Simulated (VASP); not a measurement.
# BiP (zincblende type) (F-43m) in VASP: a series of runs

The runs below take BiP (zincblende type) through single point, with PBEsol.

Everything below comes from runs of VASP 6.6.1. Logs are shortened: lines on timing, memory, paths and dates and some standing lists are left out, and cuts for length are marked.

## Step 1: The cell of the first run

Symmetry: F-43m, No. 216, cubic system. Conventional cell: a = 6.404 Å, b = 6.404 Å, c = 6.404 Å, α = 90.00°, β = 90.00°, γ = 90.00°. Within 3.7 Å of Bi (site symmetry -43m) lie 4 P at 2.77 Å. P (site symmetry -43m) has 4 Bi at 2.77 Å within 3.7 Å.

## Step 2: Single point, PBEsol

Input file INCAR:

```
SYSTEM = BiP
  ALGO = Normal
  EDIFF = 1E-6
  ENCUT = 500
  GGA = PS
  GGA_COMPAT = .False.
  ISIF = 2
  ISMEAR = -1
  LASPH = .True.
  LCHARG = .False.
  LREAL = .False.
  LWAVE = .False.
  NBANDS = 17
  NELM = 120
  PREC = Accurate
  SIGMA = 0.05
```

Input file KPOINTS:

```
k-points
0
Gamma
  11 11 11
  0 0 0
```

Input file POSCAR:

```
BiP
1.0
    0.0000000000      3.2021475587      3.2021475587
    3.2021475587      0.0000000000      3.2021475587
    3.2021475587      3.2021475587      0.0000000000
Bi P
1 1
Direct
    0.0000000000      0.0000000000      0.0000000000
    0.2500000000      0.2500000000      0.2500000000
```

Potentials or basis: VASP PAW PBE potentials, release 64 (Bi_d, P).

Launch:

```sh
> cat potpaw_PBE.64/Bi_d/POTCAR potpaw_PBE.64/P/POTCAR > POTCAR
> mpirun -np 1 vasp_std > vasp.out
```

OUTCAR:

```text
SYSTEM = BiP
   EDIFF = 1E-6
   ENCUT = 500
   GGA = PS
   ISIF = 2
   ISMEAR = -1
   LASPH = .True.
   LREAL = .False.
   NELM = 120
   PREC = Accurate

 ion  position               nearest neighbor table
   1  0.000  0.000  0.000-   2 2.77   2 2.77   2 2.77   2 2.77
   2  0.250  0.250  0.250-   1 2.77   1 2.77   1 2.77   1 2.77

  LATTYP: Found a face centered cubic cell.
 ALAT       =     6.4042951174

  Lattice vectors:

 A1 = (   0.0000000000,   3.2021475587,   3.2021475587)
 A2 = (   3.2021475587,   0.0000000000,   3.2021475587)
 A3 = (   3.2021475587,   3.2021475587,   0.0000000000)

Analysis of symmetry for initial positions (statically):
=====================================================================
 Subroutine PRICEL returns:
 Original cell was already a primitive cell.

 Routine SETGRP: Setting up the symmetry group for a
 face centered cubic supercell.

 Subroutine GETGRP returns: Found 24 space group operations
 (whereof 24 operations were pure point group operations)
 out of a pool of 48 trial point group operations.

The static configuration has the point symmetry T_d .

Analysis of symmetry for dynamics (positions and initial velocities):
=====================================================================
 Subroutine PRICEL returns:
 Original cell was already a primitive cell.

 Routine SETGRP: Setting up the symmetry group for a
 face centered cubic supercell.

 Subroutine GETGRP returns: Found 24 space group operations
 (whereof 24 operations were pure point group operations)
 out of a pool of 48 trial point group operations.

The dynamic configuration has the point symmetry T_d .

 Subroutine INISYM returns: Found 24 space group operations
 (whereof 24 operations are pure point group operations),
 and found     1 'primitive' translations

----------------------------------------------------------------------------------------

                                     Primitive cell

  volume of cell :      65.6680

  direct lattice vectors                    reciprocal lattice vectors
     0.000000000  3.202147559  3.202147559    -0.156145209  0.156145209  0.156145209
     3.202147559  0.000000000  3.202147559     0.156145209 -0.156145209  0.156145209
     3.202147559  3.202147559  0.000000000     0.156145209  0.156145209 -0.156145209

  length of vectors
     4.528520506  4.528520506  4.528520506     0.270451435  0.270451435  0.270451435

  position of ions in fractional coordinates (direct lattice)
     0.000000000  0.000000000  0.000000000
     0.250000000  0.250000000  0.250000000

  ion indices of the primitive-cell ions
   primitive index   ion index
                 1           1
                 2           2

----------------------------------------------------------------------------------------

 KPOINTS: k-points

Automatic generation of k-mesh.
 Grid dimensions read from file:
 generate k-points for:   11   11   11

 Generating k-lattice:

  Cartesian coordinates                     Fractional coordinates (reciprocal lattice)
    -0.014195019  0.014195019  0.014195019     0.090909091  0.000000000  0.000000000
     0.014195019 -0.014195019  0.014195019     0.000000000  0.090909091  0.000000000
     0.014195019  0.014195019 -0.014195019     0.000000000  0.000000000  0.090909091

  Length of vectors
     0.024586494  0.024586494  0.024586494

  Shift w.r.t. Gamma in fractional coordinates (k-lattice)
     0.000000000  0.000000000  0.000000000

 Subroutine IBZKPT returns following result:
 ===========================================

 Found     56 irreducible k-points:

 Following reciprocal coordinates:
            Coordinates               Weight
  0.000000  0.000000  0.000000      1.000000
  0.090909  0.000000  0.000000      8.000000
  0.181818  0.000000  0.000000      8.000000
  0.272727  0.000000  0.000000      8.000000
  0.363636  0.000000  0.000000      8.000000
  0.454545  0.000000  0.000000      8.000000
[... 16 lines left out ...]
 -0.272727  0.181818  0.000000     24.000000
 -0.181818  0.181818  0.000000     12.000000
 [... further k-points ...]
   k-points           NKPTS =     56   k-points in BZ     NKDIM =     56   number of bands    NBANDS=     17
   number of dos      NEDOS =    301   number of ions     NIONS =      2
   total plane-waves  NPLWV =  46656
   dimension x,y,z NGX =    36 NGY =   36 NGZ =   36
   dimension x,y,z NGXF=    72 NGYF=   72 NGZF=   72
   ions per type =               1   1
   NGX,Y,Z   is equivalent  to a cutoff of  13.22, 13.22, 13.22 a.u.
   NGXF,Y,Z  is equivalent  to a cutoff of  26.43, 26.43, 26.43 a.u.
 SYSTEM =  BiP
   PREC   = accura    normal or accurate (medium, high low for compatibility)
   ISTART =      0    job   : 0-new  1-cont  2-samecut
   ICHARG =      2    charge: 1-file 2-atom 10-const
   ISPIN  =      1    spin polarized calculation?
   LNONCOLLINEAR =      F non collinear calculations
   LSORBIT =      F    spin-orbit coupling
   LASPH  =      T    aspherical Exc in radial PAW
   ENCUT  =  500.0 eV  36.75 Ry    6.06 a.u.   8.26  8.26  8.26*2*pi/ulx,y,z
   NELM   =    120;   NELMIN=  2; NELMDL= -5     # of ELM steps
   EDIFF  = 0.1E-05   stopping-criterion for ELM
   LREAL  =      F    real-space projection
   EDIFFG = 0.1E-04   stopping-criterion for IOM
   NSW    =      0    number of steps for IOM
   IBRION =     -1    ionic relax: 0-MD 1-quasi-New 2-CG
   NFREE  =      0    steps in history (QN), initial steepest desc. (CG)
   ISIF   =      2    stress and relaxation
   ISYM   =      2    0-nonsym 1-usesym 2-fastsym
   POTIM  = 0.5000    time-step for ionic-motion
   TEBEG  =    0.0;   TEEND  =   0.0 temperature during run
   PSTRESS=    0.0 pullay stress
   NELECT =      20.0000    total number of electrons
   NUPDOWN=      -1.0000    fix difference up-down
   EMIN   =  10.00;   EMAX   =-10.00  energy-range for DOS
   EFERMI =   0.00;   METHOD = LEGACY
   ISMEAR =    -1;   SIGMA  =   0.05  broadening in eV -4-tet -1-fermi 0-gaus
   EFERMI_NEDOS =   21; number of points for ismear=-14 and -15
   IALGO  =     38    algorithm
   IMIX   =      4    mixing-type and parameters
     AMIX     =   0.40;   BMIX     =  1.00
     AMIX_MAG =   1.60;   BMIX_MAG =  1.00
  volume/ion in A,a.u.               =      32.83       221.57
  Fermi-wavevector in a.u.,A,eV,Ry     =   1.101455  2.081448 16.506635  1.213203
  Thomas-Fermi vector in A             =   2.237883
   LORBIT       =      0    0 simple, 1 ext, 2 COOP (PROOUT), +10 PAW based schemes
   GGA     = PS    functional components
   LHFCALC =     F    Hartree Fock is set to
   AEXX    =    0.0000 exact exchange contribution
   IVDW    =     0    specifies the selected vdW correction
   LEPSILON=     F    determine dielectric tensor
   LRPA    =     F    only Hartree local field effects (RPA)
 non-spin polarized calculation
  energy-cutoff  :      500.00
  volume of cell :       65.67
 maximum number of plane-waves:      1687
 NGX is ok and might be reduce to    36

 number of electron      20.0000006 magnetization

 Free energy of the ion-electron system (eV)
  ---------------------------------------------------
  ext. energy  EPLUGINS =         0.00000000
  ---------------------------------------------------
  free energy    TOTEN  =        -9.24249079 eV

  energy without entropy =       -9.23422726  energy(sigma->0) =       -9.23835903

 E-fermi :   4.4614     XC(G=0):  -8.8229

 val. band max:        4.4577843586   @ k =   0.3636   0.2727   0.0000
 cond. band min:       4.4977704329   @ k =  -0.3636   0.3636   0.1818
 fundamental gap:      0.0399860742
 Fermi energy:         4.4614087714

 k-point     1 :       0.0000    0.0000    0.0000
  band No.  band energies     occupation
      1     -18.5032      2.00000
      2     -18.5032      2.00000
      3     -18.5032      2.00000
      4     -18.4753      2.00000
      5     -18.4753      2.00000
      6      -8.7127      2.00000
[... 9 lines left out ...]
     16      11.8284      0.00000
     17      13.0517      0.00000

 k-point     2 :       0.0909    0.0000    0.0000
  band No.  band energies     occupation
      1     -18.5033      2.00000
      2     -18.5025      2.00000
      3     -18.5025      2.00000
      4     -18.4753      2.00000
      5     -18.4753      2.00000
      6      -8.6452      2.00000
[... 9 lines left out ...]
     16      11.4567      0.00000
     17      12.7324      0.00000

 k-point     3 :       0.1818    0.0000    0.0000
  band No.  band energies     occupation
      1     -18.5037      2.00000
      2     -18.5010      2.00000
      3     -18.5010      2.00000
      4     -18.4750      2.00000
      5     -18.4750      2.00000
      6      -8.4485      2.00000
[... 9 lines left out ...]
     16      11.0727      0.00000
     17      12.3956      0.00000

 k-point     4 :       0.2727    0.0000    0.0000
  band No.  band energies     occupation
      1     -18.5043      2.00000
      2     -18.4991      2.00000
      3     -18.4991      2.00000
      4     -18.4745      2.00000
      5     -18.4745      2.00000
      6      -8.1441      2.00000
[... 9 lines left out ...]
     16      11.0563      0.00000
     17      12.7891      0.00000

 k-point     5 :       0.3636    0.0000    0.0000
  band No.  band energies     occupation
      1     -18.5048      2.00000
      2     -18.4977      2.00000
      3     -18.4977      2.00000
      4     -18.4737      2.00000
      5     -18.4737      2.00000
      6      -7.7877      2.00000
[... 9 lines left out ...]
     16      11.4724      0.00000
     17      13.0515      0.00000

 k-point     6 :       0.4545    0.0000    0.0000
  band No.  band energies     occupation
      1     -18.5052      2.00000
      2     -18.4969      2.00000
      3     -18.4969      2.00000
      4     -18.4732      2.00000
      5     -18.4732      2.00000
      6      -7.5114      2.00000
[... 9 lines left out ...]
     16      12.1420      0.00000
     17      12.2047      0.00000

 k-point     7 :       0.0909    0.0909    0.0000
  band No.  band energies     occupation
      1     -18.5041      2.00000
      2     -18.5020      2.00000
      3     -18.5020      2.00000
      4     -18.4757      2.00000
      5     -18.4749      2.00000
      6      -8.6224      2.00000
[... 9 lines left out ...]
     16      11.9067      0.00000
     17      13.2717      0.00000

 k-point     8 :       0.1818    0.0909    0.0000
  band No.  band energies     occupation
      1     -18.5049      2.00000
      2     -18.5006      2.00000
      3     -18.5004      2.00000
      4     -18.4759      2.00000
      5     -18.4744      2.00000
      6      -8.4676      2.00000
[... 9 lines left out ...]
     16      11.7126      0.00000
     17      12.9591      0.00000
[... 203 lines left out ...]
      1     -18.5079      2.00000
      2     -18.4956      2.00000
      3     -18.4949      2.00000
      4     -18.4768      2.00000
      5     -18.4722      2.00000
      6      -7.7906      2.00000
[... 9 lines left out ...]
     16      12.3414      0.00000
     17      13.6906      0.00000

 k-point    20 :       0.4545    0.1818    0.0000
  band No.  band energies     occupation
      1     -18.5072      2.00000
      2     -18.4953      2.00000
      3     -18.4940      2.00000
      4     -18.4760      2.00000
      5     -18.4721      2.00000
      6      -7.4408      2.00000
[... 9 lines left out ...]
     16      12.6181      0.00000
     17      12.9453      0.00000

 k-point    21 :      -0.4545    0.1818    0.0000
  band No.  band energies     occupation
      1     -18.5061      2.00000
      2     -18.4956      2.00000
      3     -18.4940      2.00000
      4     -18.4749      2.00000
      5     -18.4727      2.00000
      6      -7.2391      2.00000
[... 9 lines left out ...]
     16      12.0171      0.00000
     17      12.8977      0.00000

 k-point    22 :      -0.3636    0.1818    0.0000
  band No.  band energies     occupation
      1     -18.5053      2.00000
      2     -18.4961      2.00000
      3     -18.4948      2.00000
      4     -18.4740      2.00000
      5     -18.4738      2.00000
      6      -7.3594      2.00000
[... 9 lines left out ...]
     16      12.1305      0.00000
     17      13.2192      0.00000

 k-point    23 :      -0.2727    0.1818    0.0000
  band No.  band energies     occupation
      1     -18.5049      2.00000
      2     -18.4967      2.00000
      3     -18.4964      2.00000
      4     -18.4750      2.00000
      5     -18.4735      2.00000
      6      -7.6891      2.00000
[... 9 lines left out ...]
     16      12.0692      0.00000
     17      13.2676      0.00000

 k-point    24 :      -0.1818    0.1818    0.0000
  band No.  band energies     occupation
      1     -18.5048      2.00000
      2     -18.4985      2.00000
      3     -18.4977      2.00000
      4     -18.4755      2.00000
      5     -18.4737      2.00000
      6      -8.0337      2.00000
[... 9 lines left out ...]
     16      11.3671      0.00000
     17      13.5862      0.00000

 [... further k-points ...]

------------------------ aborting loop because EDIFF is reached ----------------------------------------

  FORCE on cell =-STRESS in cart. coord.  units (eV):
  Direction    XX          YY          ZZ          XY          YZ          ZX
  --------------------------------------------------------------------------------------
  -------------------------------------------------------------------------------------
  Total        0.0118381      0.0118381      0.0118381      0.0000000      0.0000000     -0.0000000
  in kB        0.2888279      0.2888279      0.2888279      0.0000000      0.0000000     -0.0000000
  external PRESSURE =       0.2888279 kB  Pullay stress =       0.0000000 kB

 VOLUME and BASIS-vectors are now :
 -----------------------------------------------------------------------------
  energy-cutoff  :      500.00
  volume of cell :       65.67
      direct lattice vectors                 reciprocal lattice vectors
     0.000000000  3.202147559  3.202147559    -0.156145209  0.156145209  0.156145209
     3.202147559  0.000000000  3.202147559     0.156145209 -0.156145209  0.156145209
     3.202147559  3.202147559  0.000000000     0.156145209  0.156145209 -0.156145209

 POSITION                                       TOTAL-FORCE (eV/Angst)
 -----------------------------------------------------------------------------------
      0.00000      0.00000      0.00000         0.000000      0.000000      0.000000
      1.60107      1.60107      1.60107        -0.000000     -0.000000     -0.000000
 -----------------------------------------------------------------------------------
    total drift:                               -0.000000     -0.000000     -0.000000

  FREE ENERGIE OF THE ION-ELECTRON SYSTEM (eV)
  ---------------------------------------------------
  free  energy   TOTEN  =        -9.2424907916 eV

  energy  without entropy=       -9.2342272642  energy(sigma->0) =       -9.23835903
```

Wall time 70 s (1 thread of Intel Xeon (Emerald Rapids), shared host); peak memory 0.23 GiB.

Results:

```
Free energy            : -9.2425 eV
Pressure               : 0.0 GPa
Band gap on the k mesh : zero (bands 10 and 11 overlap by 0.71 eV)
```

Levels at points of the mesh, in eV from the Fermi level:
```tsv
k point	band 6	band 7	band 8	band 9	band 10	band 11	band 12	band 13	band 14	band 15
(0.00, 0.00, 0.00)	-13.17	-5.95	-1.77	-1.77	-1.77	0.90	0.90	0.90	4.14	7.37
```

Caveat: the PAW data sets were made with another functional, which shifts forces and pressure a little; spin-orbit coupling is left out, which moves the levels of the heavy elements.

## Step 3: Single point, PBEsol (27.58 Å³/atom)

This run uses another cell than the first one, of 27.58 Å³/atom.

Input file INCAR:

```
SYSTEM = BiP
PREC = Accurate
ENCUT = 500
EDIFF = 1E-6
ISMEAR = -1
SIGMA = 0.05
LREAL = .False.
LASPH = .True.
NELM = 120
ALGO = Normal
ISIF = 2
LWAVE = .False.
LCHARG = .False.
GGA = PS
NBANDS = 17
GGA_COMPAT = .False.
```

Input file KPOINTS:

```
regular mesh
0
Gamma
  11 11 11
  0 0 0
```

Input file POSCAR:

```
BiP
1.0
    0.0000000000      3.0213504524      3.0213504524
    3.0213504524      0.0000000000      3.0213504524
    3.0213504524      3.0213504524      0.0000000000
Bi P
1 1
Direct
    0.0000000000      0.0000000000      0.0000000000
    0.2500000000      0.2500000000      0.2500000000
```

Potentials or basis: VASP PAW PBE potentials, release 64 (Bi_d, P).

Launch:

```sh
> cat potpaw_PBE.64/Bi_d/POTCAR potpaw_PBE.64/P/POTCAR > POTCAR
> mpirun -np 1 vasp_std > vasp.out
```

OUTCAR:

```text
SYSTEM = BiP
   PREC = Accurate
   ENCUT = 500
   EDIFF = 1E-6
   ISMEAR = -1
   LREAL = .False.
   LASPH = .True.
   NELM = 120
   ISIF = 2
   GGA = PS

 ion  position               nearest neighbor table
   1  0.000  0.000  0.000-   2 2.62   2 2.62   2 2.62   2 2.62
   2  0.250  0.250  0.250-   1 2.62   1 2.62   1 2.62   1 2.62

  LATTYP: Found a face centered cubic cell.
 ALAT       =     6.0427009048

  Lattice vectors:

[... 665 lines left out ...]

------------------------ aborting loop because EDIFF is reached ----------------------------------------

  FORCE on cell =-STRESS in cart. coord.  units (eV):
  Direction    XX          YY          ZZ          XY          YZ          ZX
  --------------------------------------------------------------------------------------
  -------------------------------------------------------------------------------------
  Total        3.9245661      3.9245661      3.9245661      0.0000000      0.0000000      0.0000000
  in kB      113.9905696    113.9905696    113.9905696      0.0000000      0.0000000      0.0000000
  external PRESSURE =     113.9905696 kB  Pullay stress =       0.0000000 kB

 VOLUME and BASIS-vectors are now :
 -----------------------------------------------------------------------------
  energy-cutoff  :      500.00
  volume of cell :       55.16
      direct lattice vectors                 reciprocal lattice vectors
     0.000000000  3.021350452  3.021350452    -0.165488912  0.165488912  0.165488912
     3.021350452  0.000000000  3.021350452     0.165488912 -0.165488912  0.165488912
     3.021350452  3.021350452  0.000000000     0.165488912  0.165488912 -0.165488912

 POSITION                                       TOTAL-FORCE (eV/Angst)
 -----------------------------------------------------------------------------------
      0.00000      0.00000      0.00000         0.000000      0.000000      0.000000
      1.51068      1.51068      1.51068        -0.000000     -0.000000     -0.000000
 -----------------------------------------------------------------------------------
    total drift:                               -0.000000     -0.000000     -0.000000

  FREE ENERGIE OF THE ION-ELECTRON SYSTEM (eV)
  ---------------------------------------------------
  free  energy   TOTEN  =        -8.9153522179 eV

  energy  without entropy=       -8.9093679075  energy(sigma->0) =       -8.91236006
```

OSZICAR:

```text
N       E                     dE             d eps       ncg     rms          rms(c)
DAV:   1     0.148660551088E+03    0.14866E+03   -0.98251E+03  1912   0.118E+03
DAV:   2     0.164885086894E+01   -0.14701E+03   -0.14307E+03  1999   0.321E+02
DAV:   3    -0.897529108914E+01   -0.10624E+02   -0.10537E+02  2506   0.890E+01
DAV:   4    -0.922946997990E+01   -0.25418E+00   -0.25389E+00  2247   0.150E+01
DAV:   5    -0.923979999365E+01   -0.10330E-01   -0.10330E-01  2814   0.282E+00    0.430E+00
DAV:   6    -0.892835626941E+01    0.31144E+00   -0.88237E-01  2742   0.508E+00    0.276E+00
DAV:   7    -0.891929965288E+01    0.90566E-02   -0.10260E-01  2320   0.148E+00    0.131E+00
DAV:   8    -0.891552577556E+01    0.37739E-02   -0.82273E-03  2511   0.713E-01    0.260E-01
DAV:   9    -0.891535374300E+01    0.17203E-03   -0.11301E-03  2607   0.220E-01    0.682E-02
DAV:  10    -0.891535274775E+01    0.99525E-06   -0.20127E-04  2465   0.106E-01    0.221E-02
DAV:  11    -0.891535218555E+01    0.56219E-06   -0.23449E-05  2629   0.351E-02    0.667E-03
DAV:  12    -0.891535221790E+01   -0.32343E-07   -0.16858E-06  1636   0.130E-02
   1 F= -.89153522E+01 E0= -.89123601E+01  d E =-.598431E-02
```

Wall time 38 s (1 thread of Intel Xeon 8481C, shared host); peak memory 0.2 GiB.

Results:

| Item | Value |
| --- | --- |
| Free energy | -8.9154 eV |
| Pressure | 11.4 GPa |
| Band gap on the k mesh | zero (bands 10 and 11 overlap by 1.14 eV) |

Levels at points of the mesh, in eV from the Fermi level:
```
           k point  band 7  band 8  band 9  band 10  band 11  band 12  band 13  band 14
(0.00, 0.00, 0.00)   -5.05   -2.11   -2.11    -2.11     0.79     0.79     0.79     4.24
```

Caveat: the cell stands under pressure; the PAW data sets were made with another functional, which shifts forces and pressure a little; spin-orbit coupling is left out, which moves the levels of the heavy elements.

[end of part 1 of 2]

The gap in the log of VASP goes by the Fermi energy; the results here count the filled bands.